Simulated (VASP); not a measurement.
A run of VASP 6.6.1 is set up as follows.

INCAR

```
SYSTEM = Li3Sn
ALGO = Normal
EDIFF = 1E-7
EDIFFG = -0.02
ENCUT = 750
GGA_COMPAT = .FALSE.
IBRION = 2
ISIF = 3
ISMEAR = 1
LASPH = .TRUE.
LCHARG = .FALSE.
LREAL = .FALSE.
LWAVE = .FALSE.
NELM = 120
NELMIN = 4
NSW = 60
PREC = Accurate
SIGMA = 0.05
```

File KPOINTS:

```
k-points
0
G
  6 6 6
  0 0 0
```

The input POSCAR:

```
Li3Sn
1.0
    0.0000000000      3.2718720800      3.2718720800
    3.2718720800      0.0000000000      3.2718720800
    3.2718720800      3.2718720800      0.0000000000
Li Sn
3 1
Direct
    0.2500000000      0.2500000000      0.2500000000
    0.7500000000      0.7500000000      0.7500000000
    0.5000000000      0.5000000000      0.5000000000
    0.0000000000      0.0000000000      0.0000000000
```

Potentials or basis: VASP PAW LDA potentials, release 64 (Li_sv, Sn_d).

Run with:

```bash
$ cat potpaw_LDA.64/Li_sv/POTCAR potpaw_LDA.64/Sn_d/POTCAR > POTCAR
$ mpirun -np 1 vasp_std > vasp.out
```

Problem. Estimate the relaxed volume.

Solution. 16.25 Å³/atom.

Problem. Estimate the relaxed cell.

Solution. a = 4.513 Å, b = 4.513 Å, c = 4.513 Å, α = 60.00°, β = 60.00°, γ = 60.00°.

Problem. Predict the band gap on the k mesh.

Solution. Zero (an odd number of electrons rules out a gap without spin polarisation).

Problem. What does it give for the space group after relaxing (to 0.1 Å)?

Solution. Fm-3m (No. 225).

Final structure:
```
Li Sn
1.0
     0.00000    3.19131    3.19131
     3.19131    0.00000    3.19131
     3.19131    3.19131    0.00000
Li Sn
3 1
Cartesian
  1.5957 1.5957 1.5957
  4.7870 4.7870 4.7870
  3.1913 3.1913 3.1913
  0.0000 0.0000 0.0000
```

Caveat: spin-orbit coupling is left out, which moves the levels of the heavy elements.

The LDA cell relaxation behind this (4 atoms in its input) needed 55 s on one MPI rank of Intel Xeon 8481C. The host was shared, so the time is rough.
